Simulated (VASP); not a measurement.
# LiSnH3 (P6_3/mmc) in VASP: notebook

LiSnH3 is run at these levels: PBE; tasks: single point, relaxation of cell and atoms.

All numbers are computed with VASP 6.6.1; they aren't measurements. Logs are shortened: lines on timing, memory, paths and dates and some standing lists are left out, and cuts for length are marked.

**1. The cell of the first run**

It takes space group P6_3/mmc (No. 194, hexagonal). Conventional cell: a = 4.973 Å, b = 4.973 Å, c = 4.557 Å, α = 90.00°, β = 90.00°, γ = 120.00°. Within 2.5 Å of Li (site symmetry -3m) lie 6 H at 1.90 Å and 2 Li at 2.28 Å. Sn (site symmetry -6m2) has 12 H at 2.49 to 2.65 Å and 6 Li at 3.09 Å within 3.3 Å. Within 2.5 Å of H (site symmetry mm2) lie 2 Li at 1.90 Å and 2 H at 2.34 Å and 2 Sn at 2.49 Å.

**2. Single point, PBE**

INCAR reads:

```
SYSTEM = LiSnH3
  ALGO = Normal
  EDIFF = 1E-7
  ENCUT = 520
  GGA = PE
  ISIF = 2
  ISMEAR = 0
  LASPH = .True.
  LCHARG = .False.
  LREAL = .False.
  LWAVE = .False.
  NBANDS = 31
  NELM = 80
  PREC = Accurate
  SIGMA = 0.1
```

KPOINTS reads:

```
k-points
0
Gamma
  3 3 4
  0 0 0
```

POSCAR reads:

```
LiSnH3
1.0
    4.9725431906      0.0000000000      0.0000000000
   -2.4862715953      4.3063487244      0.0000000000
    0.0000000000      0.0000000000      4.5566337146
Li Sn H
2 2 6
Direct
    0.0000000000      0.0000000000      0.0000000000
    0.0000000000      0.0000000000      0.5000000000
    0.3333333333      0.6666666667      0.7500000000
    0.6666666667      0.3333333333      0.2500000000
    0.8234861125      0.6469722249      0.7500000000
    0.3530277751      0.1765138875      0.7500000000
    0.8234861125      0.1765138875      0.7500000000
    0.1765138875      0.3530277751      0.2500000000
    0.6469722249      0.8234861125      0.2500000000
    0.1765138875      0.8234861125      0.2500000000
```

Potentials or basis: VASP PAW PBE potentials, release 64 (Li_sv, Sn_d, H).

On the command line:

```bash
$ cat potpaw_PBE.64/Li_sv/POTCAR potpaw_PBE.64/Sn_d/POTCAR potpaw_PBE.64/H/POTCAR > POTCAR
$ mpirun -np 1 vasp_std > vasp.out
```

OUTCAR:

```text
SYSTEM = LiSnH3
   EDIFF = 1E-7
   ENCUT = 520
   GGA = PE
   ISIF = 2
   ISMEAR = 0
   LASPH = .True.
   LREAL = .False.
   NELM = 80
   PREC = Accurate

 ion  position               nearest neighbor table
   1  0.000  0.000  0.000-   2 2.28   2 2.28   4 3.09   3 3.09   3 3.09   4 3.09   4 3.09   3 3.09

   2  0.000  0.000  0.500-   1 2.28   1 2.28   4 3.09   3 3.09   3 3.09   4 3.09   4 3.09   3 3.09

   3  0.333  0.667  0.750-   1 3.09   2 3.09   1 3.09   2 3.09   1 3.09   2 3.09   4 3.67   4 3.67
                             4 3.67   4 3.67   4 3.67   4 3.67
   4  0.667  0.333  0.250-   1 3.09   2 3.09   1 3.09   2 3.09   1 3.09   2 3.09   3 3.67   3 3.67
                             3 3.67   3 3.67   3 3.67   3 3.67
   5  0.823  0.647  0.750-
   6  0.353  0.177  0.750-
   7  0.823  0.177  0.750-
   8  0.177  0.353  0.250-
   9  0.647  0.823  0.250-
  10  0.177  0.823  0.250-

  LATTYP: Found a hexagonal cell.
 ALAT       =     4.9725431906
 C/A-ratio  =     0.9163588007

  Lattice vectors:

 A1 = (   4.9725431906,   0.0000000000,   0.0000000000)
 A2 = (  -2.4862715953,   4.3063487244,   0.0000000000)
 A3 = (   0.0000000000,   0.0000000000,   4.5566337146)

Analysis of symmetry for initial positions (statically):
=====================================================================
 Subroutine PRICEL returns:
 Original cell was already a primitive cell.

 Routine SETGRP: Setting up the symmetry group for a
 hexagonal supercell.

 Subroutine GETGRP returns: Found 24 space group operations
 (whereof 12 operations were pure point group operations)
 out of a pool of 24 trial point group operations.

The static configuration has the point symmetry D_3d.
 The point group associated with its full space group is D_6h.

Analysis of symmetry for dynamics (positions and initial velocities):
=====================================================================
 Subroutine PRICEL returns:
 Original cell was already a primitive cell.

 Routine SETGRP: Setting up the symmetry group for a
 hexagonal supercell.

 Subroutine GETGRP returns: Found 24 space group operations
 (whereof 12 operations were pure point group operations)
 out of a pool of 24 trial point group operations.

The dynamic configuration has the point symmetry D_3d.
 The point group associated with its full space group is D_6h.

 Subroutine INISYM returns: Found 24 space group operations
 (whereof 12 operations are pure point group operations),
 and found     1 'primitive' translations

----------------------------------------------------------------------------------------

                                     Primitive cell

  volume of cell :      97.5735

  direct lattice vectors                    reciprocal lattice vectors
     4.972543191  0.000000000  0.000000000     0.201104337  0.116107643  0.000000000
    -2.486271595  4.306348724  0.000000000     0.000000000  0.232215286  0.000000000
     0.000000000  0.000000000  4.556633715     0.000000000  0.000000000  0.219460256

  length of vectors
     4.972543191  4.972543191  4.556633715     0.232215286  0.232215286  0.219460256

  position of ions in fractional coordinates (direct lattice)
     0.000000000  0.000000000  0.000000000
     0.000000000  0.000000000  0.500000000
     0.333333333  0.666666667  0.750000000
     0.666666667  0.333333333  0.250000000
     0.823486112  0.646972225  0.750000000
     0.353027775  0.176513888  0.750000000
     0.823486112  0.176513888  0.750000000
     0.176513888  0.353027775  0.250000000
     0.646972225  0.823486112  0.250000000
     0.176513888  0.823486112  0.250000000

  ion indices of the primitive-cell ions
   primitive index   ion index
                 1           1
                 2           2
                 3           3
                 4           4
                 5           5
                 6           6
                 7           7
                 8           8
                 9           9
                10          10

----------------------------------------------------------------------------------------

 KPOINTS: k-points

Automatic generation of k-mesh.
 Grid dimensions read from file:
 generate k-points for:    3    3    4

 Generating k-lattice:

  Cartesian coordinates                     Fractional coordinates (reciprocal lattice)
     0.067034779  0.038702548  0.000000000     0.333333333  0.000000000  0.000000000
     0.000000000  0.077405095  0.000000000     0.000000000  0.333333333  0.000000000
     0.000000000  0.000000000  0.054865064     0.000000000  0.000000000  0.250000000

  Length of vectors
     0.077405095  0.077405095  0.054865064

  Shift w.r.t. Gamma in fractional coordinates (k-lattice)
     0.000000000  0.000000000  0.000000000

 Subroutine IBZKPT returns following result:
 ===========================================

 Found      9 irreducible k-points:

 Following reciprocal coordinates:
            Coordinates               Weight
  0.000000  0.000000  0.000000      1.000000
  0.333333  0.000000  0.000000      6.000000
  0.333333  0.333333  0.000000      2.000000
  0.000000  0.000000  0.250000      2.000000
  0.333333  0.000000  0.250000     12.000000
  0.333333  0.333333  0.250000      4.000000
  0.000000  0.000000  0.500000      1.000000
  0.333333  0.000000  0.500000      6.000000
  0.333333  0.333333  0.500000      2.000000
   k-points           NKPTS =      9   k-points in BZ     NKDIM =      9   number of bands    NBANDS=     31
   number of dos      NEDOS =    301   number of ions     NIONS =     10
   total plane-waves  NPLWV =  57600
   dimension x,y,z NGX =    40 NGY =   40 NGZ =   36
   dimension x,y,z NGXF=    80 NGYF=   80 NGZF=   72
   ions per type =               2   2   6
   NGX,Y,Z   is equivalent  to a cutoff of  13.37, 13.37, 13.13 a.u.
   NGXF,Y,Z  is equivalent  to a cutoff of  26.75, 26.75, 26.27 a.u.
 SYSTEM =  LiSnH3
   PREC   = accura    normal or accurate (medium, high low for compatibility)
   ISTART =      0    job   : 0-new  1-cont  2-samecut
   ICHARG =      2    charge: 1-file 2-atom 10-const
   ISPIN  =      1    spin polarized calculation?
   LNONCOLLINEAR =      F non collinear calculations
   LSORBIT =      F    spin-orbit coupling
   LASPH  =      T    aspherical Exc in radial PAW
   ENCUT  =  520.0 eV  38.22 Ry    6.18 a.u.   9.25  9.25  8.47*2*pi/ulx,y,z
   NELM   =     80;   NELMIN=  2; NELMDL= -5     # of ELM steps
   EDIFF  = 0.1E-06   stopping-criterion for ELM
   LREAL  =      F    real-space projection
   EDIFFG = 0.1E-05   stopping-criterion for IOM
   NSW    =      0    number of steps for IOM
   IBRION =     -1    ionic relax: 0-MD 1-quasi-New 2-CG
   NFREE  =      0    steps in history (QN), initial steepest desc. (CG)
   ISIF   =      2    stress and relaxation
   ISYM   =      2    0-nonsym 1-usesym 2-fastsym
   POTIM  = 0.5000    time-step for ionic-motion
   TEBEG  =    0.0;   TEEND  =   0.0 temperature during run
   PSTRESS=    0.0 pullay stress
   NELECT =      40.0000    total number of electrons
   NUPDOWN=      -1.0000    fix difference up-down
   EMIN   =  10.00;   EMAX   =-10.00  energy-range for DOS
   EFERMI =   0.00;   METHOD = LEGACY
   ISMEAR =     0;   SIGMA  =   0.10  broadening in eV -4-tet -1-fermi 0-gaus
   EFERMI_NEDOS =   21; number of points for ismear=-14 and -15
   IALGO  =     38    algorithm
   IMIX   =      4    mixing-type and parameters
     AMIX     =   0.40;   BMIX     =  1.00
     AMIX_MAG =   1.60;   BMIX_MAG =  1.00
  volume/ion in A,a.u.               =       9.76        65.85
  Fermi-wavevector in a.u.,A,eV,Ry     =   1.216142  2.298175 20.123027  1.479001
  Thomas-Fermi vector in A             =   2.351505
   LORBIT       =      0    0 simple, 1 ext, 2 COOP (PROOUT), +10 PAW based schemes
   GGA     = PE    functional components
   LHFCALC =     F    Hartree Fock is set to
   AEXX    =    0.0000 exact exchange contribution
   IVDW    =     0    specifies the selected vdW correction
   LEPSILON=     F    determine dielectric tensor
   LRPA    =     F    only Hartree local field effects (RPA)
 non-spin polarized calculation
 Gauss-broadening in eV      SIGMA  =   0.10
  energy-cutoff  :      520.00
  volume of cell :       97.57
 maximum number of plane-waves:      2636
 NGX is ok and might be reduce to    40

 number of electron      40.0000028 magnetization

 Free energy of the ion-electron system (eV)
  ---------------------------------------------------
  ext. energy  EPLUGINS =         0.00000000
  ---------------------------------------------------
  free energy    TOTEN  =       -29.05072260 eV

  energy without entropy =      -29.04957356  energy(sigma->0) =      -29.05014808

 E-fermi :   4.9035     XC(G=0):  -9.9142

 val. band max:        4.7688971669   @ k =   0.0000   0.0000   0.2500
 cond. band min:       5.0761613426   @ k =   0.0000   0.0000   0.5000
 fundamental gap:      0.3072641757
 Fermi energy:         4.9034651625

 k-point     1 :       0.0000    0.0000    0.0000
  band No.  band energies     occupation
      1     -40.3252      2.00000
      2     -40.2048      2.00000
      3     -16.6855      2.00000
      4     -16.6855      2.00000
      5     -16.6754      2.00000
      6     -16.6657      2.00000
[... 23 lines left out ...]
     30      11.8067      0.00000
     31      13.3218      0.00000

 k-point     2 :       0.3333    0.0000    0.0000
  band No.  band energies     occupation
      1     -40.3252      2.00000
      2     -40.2048      2.00000
      3     -16.6910      2.00000
      4     -16.6831      2.00000
      5     -16.6778      2.00000
      6     -16.6733      2.00000
[... 230 lines left out ...]
 k-point     9 :       0.3333    0.3333    0.5000
  band No.  band energies     occupation
      1     -40.2652      2.00000
      2     -40.2652      2.00000
      3     -16.6744      2.00000
      4     -16.6744      2.00000
      5     -16.6619      2.00000
      6     -16.6619      2.00000
[... 23 lines left out ...]
     30      14.3598      0.00000
     31      15.2141      0.00000

------------------------ aborting loop because EDIFF is reached ----------------------------------------

  FORCE on cell =-STRESS in cart. coord.  units (eV):
  Direction    XX          YY          ZZ          XY          YZ          ZX
  --------------------------------------------------------------------------------------
  -------------------------------------------------------------------------------------
  Total       -0.0965304     -0.0965304     -0.0561383     -0.0000000      0.0000000      0.0000000
  in kB       -1.5850502     -1.5850502     -0.9218033     -0.0000000      0.0000000      0.0000000
  external PRESSURE =      -1.3639679 kB  Pullay stress =       0.0000000 kB

 VOLUME and BASIS-vectors are now :
 -----------------------------------------------------------------------------
  energy-cutoff  :      520.00
  volume of cell :       97.57
      direct lattice vectors                 reciprocal lattice vectors
     4.972543191  0.000000000  0.000000000     0.201104337  0.116107643  0.000000000
    -2.486271595  4.306348724  0.000000000     0.000000000  0.232215286  0.000000000
     0.000000000  0.000000000  4.556633715     0.000000000  0.000000000  0.219460256

 POSITION                                       TOTAL-FORCE (eV/Angst)
 -----------------------------------------------------------------------------------
      0.00000      0.00000      0.00000        -0.000000      0.000000      0.000000
      0.00000      0.00000      2.27832        -0.000000      0.000000      0.000000
     -0.00000      2.87090      3.41748         0.000000      0.000000      0.000000
      2.48627      1.43545      1.13916        -0.000000      0.000000     -0.000000
      2.48627      2.78609      3.41748        -0.000000     -0.003044      0.000000
      1.31658      0.76013      3.41748         0.002636      0.001522      0.000000
      3.65596      0.76013      3.41748        -0.002636      0.001522     -0.000000
     -0.00000      1.52026      1.13916         0.000000      0.003044     -0.000000
      1.16969      3.54622      1.13916        -0.002636     -0.001522     -0.000000
     -1.16969      3.54622      1.13916         0.002636     -0.001522      0.000000
 -----------------------------------------------------------------------------------
    total drift:                                0.000000     -0.000000      0.000000

  FREE ENERGIE OF THE ION-ELECTRON SYSTEM (eV)
  ---------------------------------------------------
  free  energy   TOTEN  =       -29.0507225967 eV

  energy  without entropy=      -29.0495735614  energy(sigma->0) =      -29.05014808
```

Run time: 17 s. Hardware: 1 thread of Intel Xeon 6975P-C (Granite Rapids), shared host; peak memory 0.23 GiB.

What came out:

| Quantity | Value |
| --- | --- |
| Free energy | -29.0507 eV |
| Largest force | 0.003 eV/Å |
| Band gap on the k mesh | 0.31 eV (least direct gap 0.73 eV) |

Forces in eV/Å, atoms in the order of the input:
```
Li   0.000  0.000  0.000
Li   0.000  0.000  0.000
Sn   0.000  0.000  0.000
Sn   0.000  0.000  0.000
H    0.000 -0.003  0.000
H    0.003  0.002  0.000
H   -0.003  0.002  0.000
H    0.000  0.003  0.000
H   -0.003 -0.002  0.000
H    0.003 -0.002  0.000
```

Caveat: the k points lie up to 0.49 Å⁻¹ apart; the cutoff is under 1.25 times the usual one of these potentials, so pressure, stress and relaxed cells hold a basis-set (Pulay) error; spin-orbit coupling is left out, which moves the levels of the heavy elements. A k mesh can miss the band edges.

(Continued in part 2 of 3.)

The gap in the log of VASP goes by the Fermi energy; the results here count the filled bands.